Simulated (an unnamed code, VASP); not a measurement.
# Two plane-wave programs on ZrS2

The input POSCAR:

```
ZrS2
1.0
    3.6910035152      0.0000000000      0.0000000000
   -1.8455017576      3.1965028097      0.0000000000
    0.0000000000      0.0000000000      6.0353524322
Zr S
1 2
Direct
    0.0000000000      0.0000000000      0.0000000000
    0.6666666667      0.3333333333      0.7643318249
    0.3333333333      0.6666666667      0.2356681751
```

File INCAR.step1:

```
SYSTEM = ZrS2
PREC = Accurate
ENCUT = 500
ISMEAR = 0
SIGMA = 0.02
LREAL = .FALSE.
LASPH = .TRUE.
NELM = 120
GGA = PE
ALGO = Normal
EDIFF = 1E-5
LWAVE = .TRUE.
LCHARG = .FALSE.
GGA_COMPAT = .FALSE.
IBRION = 2
EDIFFG = -0.01
NELMIN = 4
NSW = 100
KPAR = 4
```

INCAR.step2

```
SYSTEM = ZrS2
PREC = Accurate
ENCUT = 500
EDIFF = 1E-7
ISMEAR = 0
SIGMA = 0.02
LREAL = .FALSE.
LASPH = .TRUE.
NELM = 120
ALGO = Normal
ISIF = 2
LWAVE = .FALSE.
LCHARG = .FALSE.
METAGGA = R2SCAN
LMIXTAU = .TRUE.
IBRION = 2
NSW = 60
EDIFFG = -0.008
ISTART = 1
GGA_COMPAT = .FALSE.
NELMIN = 4
KPAR = 4
```

Contents of KPOINTS:

```
Automatic mesh
0
G
  12 12 6
  0 0 0
```

Input for the unnamed code:

```yaml
crystal:
  lattice:
    - [3.6910035152, 0.0, 0.0]
    - [-1.8455017576, 3.1965028097, 0.0]
    - [0.0, 0.0, 6.0353524322]
  atoms:
    - { symbol: Zr, position: [0.0, 0.0, 0.0] }
    - { symbol: S, position: [0.6666666667, 0.3333333333, 0.7643318249] }
    - { symbol: S, position: [0.3333333333, 0.6666666667, 0.2356681751] }
basis:
  ecutwfc: 500
kpoints:
  mp_grid: { grid: [12, 12, 6] }
hamiltonian:
  xc: r2scan
scf:
  occupations: { method: gaussian, width: 0.02 }
output:
  forces: true
  stress: true
  eigenvalues: true
relax:
  adjacent_minimum: "off"
  f_tol: 0.008
  max_steps: 40
```

Change from the starting cell: strain along c alone, the other axes held, atoms relaxed: -1.0 %.

Alike in both runs: task relaxation of the atoms; functional r2SCAN; k mesh 12 × 12 × 6; occupations gaussian, width 0.02 eV; no spin polarisation.

|  | VASP | unnamed code |
| --- | --- | --- |
| version | VASP 6.6.1 | unnamed code |
| potentials or method | VASP PAW PBE potentials, release 64 (Zr_sv, S) | scalar-relativistic, plane waves, PAW |
| plane-wave cutoff (eV) | 500 | 500 |
| valence electrons in the cell | 24 | 24 |

```csv
,VASP,unnamed code,unnamed code less VASP
"gap on the k mesh at the Fermi level, each at its own relaxed structure (eV)",1.35,1.35,-0.003
```

VASP's potentials were made for PBE, not for r2SCAN. The unnamed code's warnings: stress scf threshold loose.

How long it took:

|  | unnamed code | VASP |
| --- | --- | --- |
| wall time | 54 s | not given |
| run on | 1 thread | 4 cores (one MPI rank each) |
| processor | Arm Neoverse V1 | Intel Xeon Platinum 8259CL (Skylake/Cascade Lake) |
| launch command | `dft run input.yaml --threads 1 --pin off --max-ram 2560MiB --backend cpu --events-out ev --progress --plain --runs-dir out` | `mpirun -np 4 vasp_std > vasp.out` |

Each run was timed once on a host shared with other jobs, which can slow it. The unnamed code's time covers its whole relaxation, of 3 steps. The unnamed code was a development build. These times show the scale of the cost.
